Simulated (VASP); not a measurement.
Wanted: the native input for a VASP 6.6.1 run.

```yaml
Task: single point
Functional: PBE
Potentials_or_basis: VASP PAW PBE potentials, release 64 (Lu, Pb_d, Se, Br)
Cutoff: 600 eV
k_mesh: 3 × 3 × 1
Occupations: gaussian, width 0.15 eV
Spin: no spin polarisation
Dipole_correction: no
Further_INCAR_settings: ALGO = Normal; EDIFF = 1e-06; NBANDS = 41
```

The structure of LuPbSe3Br lies in POSCAR:

```
LuPbSe3Br
1.0
    4.3917761754      0.0000000000      0.0000000000
    0.0000000000      4.3917761754      0.0000000000
    0.0000000000      0.0000000000     10.0729119020
Lu Pb Se Br
1 1 3 1
Direct
    0.0000000000      0.0000000000      0.0000000000
    0.5000000000      0.5000000000      0.0000000000
    0.0000000000      0.0000000000      0.2492838930
    0.0000000000      0.0000000000      0.7507161070
    0.0000000000      0.0000000000      0.5000000000
    0.5000000000      0.5000000000      0.5000000000
```

The cell was generated, and may not be a known phase.

One way to write it, as run:

INCAR

```
ALGO = Normal
EDIFF = 1E-6
ENCUT = 600
GGA = PE
GGA_COMPAT = False
ISIF = 2
ISMEAR = 0
LASPH = True
LCHARG = False
LREAL = False
LWAVE = False
NBANDS = 41
NELM = 120
PREC = Accurate
SIGMA = 0.15
```

KPOINTS

```
k-points
0
Gamma
  3 3 1
```

Potentials or basis: VASP PAW PBE potentials, release 64 (Lu, Pb_d, Se, Br).

Command:

```sh
$ cat potpaw_PBE.64/Lu/POTCAR potpaw_PBE.64/Pb_d/POTCAR potpaw_PBE.64/Se/POTCAR potpaw_PBE.64/Br/POTCAR > POTCAR
$ mpirun -np 1 vasp_std > vasp.out
```

It gave:

```
Pressure               : 0.2 GPa
Largest force          : 0.035 eV/Å
Band gap on the k mesh : zero (bands 32 and 33 overlap by 0.96 eV)
```

Caveat: the k points lie up to 0.62 Å⁻¹ apart, too coarse for converged energies and pressures of a metal; spin-orbit coupling is left out, which moves the levels of the heavy elements.

It took 95 s on 1 thread of Intel Xeon 8481C (shared host), peak memory 0.32 GiB.
